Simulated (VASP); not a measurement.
# Cd2HgS3 (P3m1) in VASP: notebook

Cd2HgS3 is run at these levels: PBE; tasks: single point.

Everything below comes from runs of VASP 6.6.1. Logs are shortened: lines on timing, memory, paths and dates and some standing lists are left out, and cuts for length are marked.

## Step 1: The cell of the first run

It takes space group P3m1 (No. 156, trigonal). Conventional cell: a = 4.208 Å, b = 4.208 Å, c = 10.290 Å, α = 90.00°, β = 90.00°, γ = 120.00°. Cd (site symmetry 3m) has 4 S at 2.57 Å within 3.4 Å. Cd (site symmetry 3m) has 4 S at 2.57 Å within 3.4 Å. Within 3.4 Å of Hg (site symmetry 3m) lie 4 S at 2.59 Å. S (site symmetry 3m) has 1 Cd at 2.57 Å and 3 Hg at 2.59 Å within 3.4 Å. Within 3.4 Å of S (site symmetry 3m) lie 3 Cd at 2.57 Å and 1 Hg at 2.59 Å. Within 3.4 Å of S (site symmetry 3m) lie 4 Cd at 2.57 Å.

## Step 2: Single point, PBE

INCAR

```
PREC = Accurate
ENCUT = 520
EDIFF = 1E-7
ISMEAR = 0
SIGMA = 0.02
LREAL = F
LASPH = T
NELM = 100
ALGO = Normal
ISIF = 2
LWAVE = F
LCHARG = T
GGA = PE
LELF = T
LVHAR = T
NBANDS = 36
```

KPOINTS

```
regular mesh
0
Gamma
  12 12 4
```

POSCAR

```
Cd2HgS3
1.0
    4.2083124819      0.0000000000      0.0000000000
   -2.1041562410      3.6445055164      0.0000000000
    0.0000000000      0.0000000000     10.2898583267
Cd Hg S
2 1 3
Direct
    0.0000000000      0.0000000000      0.0016241086
    0.6666666667      0.3333333333      0.3330594962
    0.3333333333      0.6666666667      0.6658967157
    0.0000000000      0.0000000000      0.7520355733
    0.3333333333      0.6666666667      0.4141796963
    0.6666666667      0.3333333333      0.0832044100
```

Potentials or basis: VASP PAW PBE potentials, release 64 (Cd, Hg, S).

On the command line:

```console
$ cat potpaw_PBE.64/Cd/POTCAR potpaw_PBE.64/Hg/POTCAR potpaw_PBE.64/S/POTCAR > POTCAR
$ mpirun -np 1 vasp_std > vasp.out
```

OUTCAR:

```text
PREC = Accurate
   ENCUT = 520
   EDIFF = 1E-7
   ISMEAR = 0
   LREAL = F
   LASPH = T
   NELM = 100
   ISIF = 2
   GGA = PE

 ion  position               nearest neighbor table
   1  0.000  0.000  0.002-   4 2.57   6 2.57   6 2.57   6 2.57
   2  0.667  0.333  0.333-   5 2.57   5 2.57   5 2.57   6 2.57
   3  0.333  0.667  0.666-   4 2.59   4 2.59   4 2.59   5 2.59
   4  0.000  0.000  0.752-   1 2.57   3 2.59   3 2.59   3 2.59
   5  0.333  0.667  0.414-   2 2.57   2 2.57   2 2.57   3 2.59
   6  0.667  0.333  0.083-   1 2.57   1 2.57   1 2.57   2 2.57

  LATTYP: Found a hexagonal cell.
 ALAT       =     4.2083124819
 C/A-ratio  =     2.4451269650

  Lattice vectors:

 A1 = (   4.2083124819,   0.0000000000,   0.0000000000)
 A2 = (  -2.1041562410,   3.6445055164,   0.0000000000)
 A3 = (   0.0000000000,   0.0000000000,  10.2898583267)

Analysis of symmetry for initial positions (statically):
=====================================================================
 Subroutine PRICEL returns:
 Original cell was already a primitive cell.

 Routine SETGRP: Setting up the symmetry group for a
 hexagonal supercell.

 Subroutine GETGRP returns: Found  6 space group operations
 (whereof  6 operations were pure point group operations)
 out of a pool of 24 trial point group operations.

The static configuration has the point symmetry C_3v.

Analysis of symmetry for dynamics (positions and initial velocities):
=====================================================================
 Subroutine PRICEL returns:
 Original cell was already a primitive cell.

 Routine SETGRP: Setting up the symmetry group for a
 hexagonal supercell.

 Subroutine GETGRP returns: Found  6 space group operations
 (whereof  6 operations were pure point group operations)
 out of a pool of 24 trial point group operations.

The dynamic configuration has the point symmetry C_3v.

 Subroutine INISYM returns: Found  6 space group operations
 (whereof  6 operations are pure point group operations),
 and found     1 'primitive' translations

----------------------------------------------------------------------------------------

                                     Primitive cell

  volume of cell :     157.8178

  direct lattice vectors                    reciprocal lattice vectors
     4.208312482  0.000000000  0.000000000     0.237624940  0.137192823  0.000000000
    -2.104156241  3.644505516  0.000000000     0.000000000  0.274385646  0.000000000
     0.000000000  0.000000000 10.289858327     0.000000000  0.000000000  0.097183068

  length of vectors
     4.208312482  4.208312482 10.289858327     0.274385646  0.274385646  0.097183068

  position of ions in fractional coordinates (direct lattice)
     0.000000000  0.000000000  0.001624109
     0.666666667  0.333333333  0.333059496
     0.333333333  0.666666667  0.665896716
     0.000000000  0.000000000  0.752035573
     0.333333333  0.666666667  0.414179696
     0.666666667  0.333333333  0.083204410

  ion indices of the primitive-cell ions
   primitive index   ion index
                 1           1
                 2           2
                 3           3
                 4           4
                 5           5
                 6           6

----------------------------------------------------------------------------------------

 KPOINTS: regular mesh

Automatic generation of k-mesh.
 Grid dimensions read from file:
 generate k-points for:   12   12    4

 Generating k-lattice:

  Cartesian coordinates                     Fractional coordinates (reciprocal lattice)
     0.019802078  0.011432735  0.000000000     0.083333333  0.000000000  0.000000000
     0.000000000  0.022865470  0.000000000     0.000000000  0.083333333  0.000000000
     0.000000000  0.000000000  0.024295767     0.000000000  0.000000000  0.250000000

  Length of vectors
     0.022865470  0.022865470  0.024295767

  Shift w.r.t. Gamma in fractional coordinates (k-lattice)
     0.000000000  0.000000000  0.000000000

 Subroutine IBZKPT returns following result:
 ===========================================

 Found     69 irreducible k-points:

 Following reciprocal coordinates:
            Coordinates               Weight
  0.000000  0.000000  0.000000      1.000000
  0.083333  0.000000  0.000000      6.000000
  0.166667 -0.000000  0.000000      6.000000
  0.250000 -0.000000  0.000000      6.000000
  0.333333 -0.000000  0.000000      6.000000
  0.416667 -0.000000  0.000000      6.000000
[... 16 lines left out ...]
  0.166667 -0.000000  0.250000      6.000000
  0.000000  0.166667  0.250000      6.000000
 [... further k-points ...]
   k-points           NKPTS =     69   k-points in BZ     NKDIM =     69   number of bands    NBANDS=     36
   number of dos      NEDOS =    301   number of ions     NIONS =      6
   total plane-waves  NPLWV =  81920
   dimension x,y,z NGX =    32 NGY =   32 NGZ =   80
   dimension x,y,z NGXF=    64 NGYF=   64 NGZF=  160
   ions per type =               2   1   3
   NGX,Y,Z   is equivalent  to a cutoff of  12.64, 12.64, 12.93 a.u.
   NGXF,Y,Z  is equivalent  to a cutoff of  25.28, 25.28, 25.85 a.u.
 SYSTEM =  unknown system
   PREC   = accura    normal or accurate (medium, high low for compatibility)
   ISTART =      0    job   : 0-new  1-cont  2-samecut
   ICHARG =      2    charge: 1-file 2-atom 10-const
   ISPIN  =      1    spin polarized calculation?
   LNONCOLLINEAR =      F non collinear calculations
   LSORBIT =      F    spin-orbit coupling
   LASPH  =      T    aspherical Exc in radial PAW
   ENCUT  =  520.0 eV  38.22 Ry    6.18 a.u.   7.82  7.82 19.13*2*pi/ulx,y,z
   NELM   =    100;   NELMIN=  2; NELMDL= -5     # of ELM steps
   EDIFF  = 0.1E-06   stopping-criterion for ELM
   LREAL  =      F    real-space projection
   EDIFFG = 0.1E-05   stopping-criterion for IOM
   NSW    =      0    number of steps for IOM
   IBRION =     -1    ionic relax: 0-MD 1-quasi-New 2-CG
   NFREE  =      0    steps in history (QN), initial steepest desc. (CG)
   ISIF   =      2    stress and relaxation
   ISYM   =      2    0-nonsym 1-usesym 2-fastsym
   POTIM  = 0.5000    time-step for ionic-motion
   TEBEG  =    0.0;   TEEND  =   0.0 temperature during run
   PSTRESS=    0.0 pullay stress
   NELECT =      54.0000    total number of electrons
   NUPDOWN=      -1.0000    fix difference up-down
   EMIN   =  10.00;   EMAX   =-10.00  energy-range for DOS
   EFERMI =   0.00;   METHOD = LEGACY
   ISMEAR =     0;   SIGMA  =   0.02  broadening in eV -4-tet -1-fermi 0-gaus
   EFERMI_NEDOS =   21; number of points for ismear=-14 and -15
   IALGO  =     38    algorithm
   IMIX   =      4    mixing-type and parameters
     AMIX     =   0.40;   BMIX     =  1.00
     AMIX_MAG =   1.60;   BMIX_MAG =  1.00
  volume/ion in A,a.u.               =      26.30       177.50
  Fermi-wavevector in a.u.,A,eV,Ry     =   1.145040  2.163812 17.838832  1.311117
  Thomas-Fermi vector in A             =   2.281730
   LORBIT       =      0    0 simple, 1 ext, 2 COOP (PROOUT), +10 PAW based schemes
   GGA     = PE    functional components
   LHFCALC =     F    Hartree Fock is set to
   AEXX    =    0.0000 exact exchange contribution
   IVDW    =     0    specifies the selected vdW correction
   LEPSILON=     F    determine dielectric tensor
   LRPA    =     F    only Hartree local field effects (RPA)
 non-spin polarized calculation
 Gauss-broadening in eV      SIGMA  =   0.02
  energy-cutoff  :      520.00
  volume of cell :      157.82
 maximum number of plane-waves:      4286
   NGX = 15   NGY = 15   NGZ = 39

 number of electron      53.9999998 magnetization

 Free energy of the ion-electron system (eV)
  ---------------------------------------------------
  ext. energy  EPLUGINS =         0.00000000
  ---------------------------------------------------
  free energy    TOTEN  =       -16.83821755 eV

  energy without entropy =      -16.83821755  energy(sigma->0) =      -16.83821755

 E-fermi :   1.3159     XC(G=0):  -8.9398

 val. band max:        1.1773404181   @ k =   0.0000   0.0000   0.0000
 cond. band min:       1.5386772140   @ k =   0.0000   0.0000   0.0000
 fundamental gap:      0.3613367958
 Fermi energy:         1.3158936001

 k-point     1 :       0.0000    0.0000    0.0000
  band No.  band energies     occupation
      1     -11.2496      2.00000
      2     -10.9390      2.00000
      3     -10.8658      2.00000
      4      -6.5930      2.00000
      5      -6.5930      2.00000
      6      -6.5373      2.00000
[... 28 lines left out ...]
     35       7.6331      0.00000
     36       7.9648      0.00000

 k-point     2 :       0.0833    0.0000    0.0000
  band No.  band energies     occupation
      1     -11.2249      2.00000
      2     -10.9235      2.00000
      3     -10.8525      2.00000
      4      -6.5829      2.00000
      5      -6.5788      2.00000
      6      -6.5313      2.00000
[... 28 lines left out ...]
     35       7.6054      0.00000
     36       7.8836      0.00000

 k-point     3 :       0.1667   -0.0000    0.0000
  band No.  band energies     occupation
      1     -11.1561      2.00000
      2     -10.8816      2.00000
      3     -10.8166      2.00000
      4      -6.5558      2.00000
      5      -6.5375      2.00000
      6      -6.5132      2.00000
[... 28 lines left out ...]
     35       7.8034      0.00000
     36       7.8626      0.00000

 k-point     4 :       0.2500   -0.0000    0.0000
  band No.  band energies     occupation
      1     -11.0577      2.00000
      2     -10.8267      2.00000
      3     -10.7680      2.00000
      4      -6.5213      2.00000
      5      -6.5055      2.00000
      6      -6.4603      2.00000
[... 28 lines left out ...]
     35       7.9911      0.00000
     36       8.1727      0.00000

 k-point     5 :       0.3333   -0.0000    0.0000
  band No.  band energies     occupation
      1     -10.9517      2.00000
      2     -10.7782      2.00000
      3     -10.7191      2.00000
      4      -6.4910      2.00000
      5      -6.4894      2.00000
      6      -6.4094      2.00000
[... 655 lines left out ...]
 k-point    22 :       0.0000    0.0833    0.2500
  band No.  band energies     occupation
      1     -11.2056      2.00000
      2     -10.9856      2.00000
      3     -10.8102      2.00000
      4      -6.5812      2.00000
      5      -6.5786      2.00000
      6      -6.5327      2.00000
[... 28 lines left out ...]
     35       7.7561      0.00000
     36       7.9832      0.00000

 k-point    23 :       0.1667   -0.0000    0.2500
  band No.  band energies     occupation
      1     -11.1394      2.00000
      2     -10.9350      2.00000
      3     -10.7802      2.00000
      4      -6.5560      2.00000
      5      -6.5362      2.00000
      6      -6.5123      2.00000
[... 28 lines left out ...]
     35       7.8767      0.00000
     36       8.1042      0.00000

 k-point    24 :       0.0000    0.1667    0.2500
  band No.  band energies     occupation
      1     -11.1378      2.00000
      2     -10.9390      2.00000
      3     -10.7778      2.00000
      4      -6.5539      2.00000
      5      -6.5414      2.00000
      6      -6.5141      2.00000
[... 28 lines left out ...]
     35       8.0971      0.00000
     36       8.1118      0.00000

 [... further k-points ...]

------------------------ aborting loop because EDIFF is reached ----------------------------------------

  FORCE on cell =-STRESS in cart. coord.  units (eV):
  Direction    XX          YY          ZZ          XY          YZ          ZX
  --------------------------------------------------------------------------------------
  -------------------------------------------------------------------------------------
  Total        0.2641582      0.2641582      0.2726093     -0.0000000     -0.0000000     -0.0000000
  in kB        2.6817521      2.6817521      2.7675485     -0.0000000     -0.0000000     -0.0000000
  external PRESSURE =       2.7103509 kB  Pullay stress =       0.0000000 kB

 VOLUME and BASIS-vectors are now :
 -----------------------------------------------------------------------------
  energy-cutoff  :      520.00
  volume of cell :      157.82
      direct lattice vectors                 reciprocal lattice vectors
     4.208312482  0.000000000  0.000000000     0.237624940  0.137192823  0.000000000
    -2.104156241  3.644505516  0.000000000     0.000000000  0.274385646  0.000000000
     0.000000000  0.000000000 10.289858327     0.000000000  0.000000000  0.097183068

 POSITION                                       TOTAL-FORCE (eV/Angst)
 -----------------------------------------------------------------------------------
      0.00000      0.00000      0.01671         0.000000     -0.000000      0.002678
      2.10416      1.21484      3.42714         0.000000     -0.000000      0.002237
     -0.00000      2.42967      6.85198        -0.000000     -0.000000      0.000408
      0.00000      0.00000      7.73834         0.000000     -0.000000     -0.002634
     -0.00000      2.42967      4.26185        -0.000000      0.000000     -0.000559
      2.10416      1.21484      0.85616        -0.000000     -0.000000     -0.002130
 -----------------------------------------------------------------------------------
    total drift:                                0.000001     -0.000000      0.000735

  FREE ENERGIE OF THE ION-ELECTRON SYSTEM (eV)
  ---------------------------------------------------
  free  energy   TOTEN  =       -16.8382175473 eV

  energy  without entropy=      -16.8382175473  energy(sigma->0) =      -16.83821755
```

Run time: 3.7 min. Hardware: 1 thread of Intel Xeon 6975P-C (Granite Rapids), shared host; peak memory 0.5 GiB.

What came out:

```yaml
Free_energy: -16.8382 eV
Pressure: 0.3 GPa
Band_gap_on_the_k_mesh: 0.36 eV
```

Forces in eV/Å, atoms in the order of the input:
```
Cd   0.000  0.000  0.003
Cd   0.000  0.000  0.002
Hg   0.000  0.000  0.000
S    0.000  0.000 -0.003
S    0.000  0.000 -0.001
S    0.000  0.000 -0.002
```

Caveat: spin-orbit coupling is left out, which moves the levels of the heavy elements.

## Step 3: Single point, PBE

INCAR

```
SYSTEM = Cd2HgS3
PREC = Accurate ; ENCUT = 520
EDIFF = 1E-6 ; ISMEAR = 0
SIGMA = 0.01 ; LREAL = .FALSE.
LASPH = .TRUE. ; NELM = 60
ALGO = Normal ; ISIF = 2
LWAVE = .FALSE. ; LCHARG = .FALSE.
GGA = PE ; NBANDS = 36
```

KPOINTS

```
Automatic mesh
0
G
  12 12 4
  0 0 0
```

POSCAR

```
Cd2HgS3
1.0
    4.2083005336      0.0000000000      0.0000000000
   -2.1041502668      3.6444951688      0.0000000000
    0.0000000000      0.0000000000     10.2899664164
Cd Hg S
2 1 3
Direct
    0.0000000000      0.0000000000      0.0016359061
    0.6666666667      0.3333333333      0.3330706104
    0.3333333333      0.6666666667      0.6659055693
    0.0000000000      0.0000000000      0.7520280936
    0.3333333333      0.6666666667      0.4141667399
    0.6666666667      0.3333333333      0.0831930808
```

Potentials or basis: VASP PAW PBE potentials, release 64 (Cd, Hg, S).

On the command line:

```console
$ cat potpaw_PBE.64/Cd/POTCAR potpaw_PBE.64/Hg/POTCAR potpaw_PBE.64/S/POTCAR > POTCAR
$ mpirun -np 1 vasp_std > vasp.out
```

Wall time 3.5 min (1 thread of Intel Xeon 6975P-C (Granite Rapids), shared host); peak memory 0.51 GiB.

The run converged. Its results:

* Free energy: -16.8382 eV
* Pressure: 0.3 GPa
* Band gap on the k mesh: 0.36 eV

Levels at points of the mesh, in eV from the valence-band top:
| k point | band 25 | band 26 | band 27 | band 28 | band 29 | band 30 |
| --- | --- | --- | --- | --- | --- | --- |
| (0.00, 0.00, 0.00) | -0.07 | 0.00 | 0.00 | 0.36 | 2.18 | 2.59 |
| (0.50, 0.00, 0.00) | -1.44 | -1.22 | -1.00 | 2.84 | 3.51 | 3.54 |
| (0.00, 0.00, 0.50) | -0.44 | -0.08 | -0.08 | 1.35 | 1.93 | 2.52 |
| (0.50, 0.00, 0.50) | -1.61 | -0.81 | -0.80 | 2.28 | 3.74 | 3.82 |

Caveat: spin-orbit coupling is left out, which moves the levels of the heavy elements.
